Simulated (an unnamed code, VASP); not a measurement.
**AgBr2 in VASP and in the unnamed code**

```
Ag Br
1.0
     4.11425    0.00000    0.00000
     0.00000    4.11425    0.00000
     0.00000    0.00000    6.46125
Ag Br
1 2
Direct
  0.00000 0.00000 0.50000
  0.50000 0.00000 0.77198
  0.00000 0.50000 0.22802
```

Alike in both runs: task single point; functional PBE; k mesh 4 × 4 × 4; occupations gaussian, width 0.1 eV; no spin polarisation.

|  | VASP | unnamed code |
| --- | --- | --- |
| version | VASP 6.6.1 | unnamed code |
| potentials or method | VASP PAW PBE potentials, release 64 (Ag, Br), cutoff 500 eV | scalar-relativistic, plane waves, PAW |
| valence electrons in the cell | 25 | 33 |

|  | VASP | unnamed code | unnamed code less VASP |
| --- | --- | --- | --- |
| gap on the k mesh at the Fermi level (eV) | none | none | - |
| pressure (GPa) | -2.4 | -2.4 | 0.00 |
| traceless stress, the component that is largest in VASP (GPa) | -0.40 | -0.40 | -0.003 |
| rms of the force components (eV/Å) | 0.252 | 0.253 | +0.0011 |

Atom by atom the forces differ by 0.001 eV/Å (rms over components). A gap of «none» marks a metal or a gap that the smearing closes. VASP's potentials hold 25 valence electrons a cell and the unnamed code's 33, so a difference there can come from the potentials and not from the codes.

The k mesh is coarse, so the values compare programs but aren't converged.

Cost of the runs:

- unnamed code: 7.9 s of wall time on 1 thread (processor not recorded), started by `dft run input.yaml --threads 1 --pin off --max-ram 1331MiB --backend cpu --events-out ev --progress --plain --runs-dir out`.

Each run was timed once on a host shared with other jobs, which can slow it. A run may also have computed things that aren't shown. The unnamed code was a development build. These times show the scale of the cost.
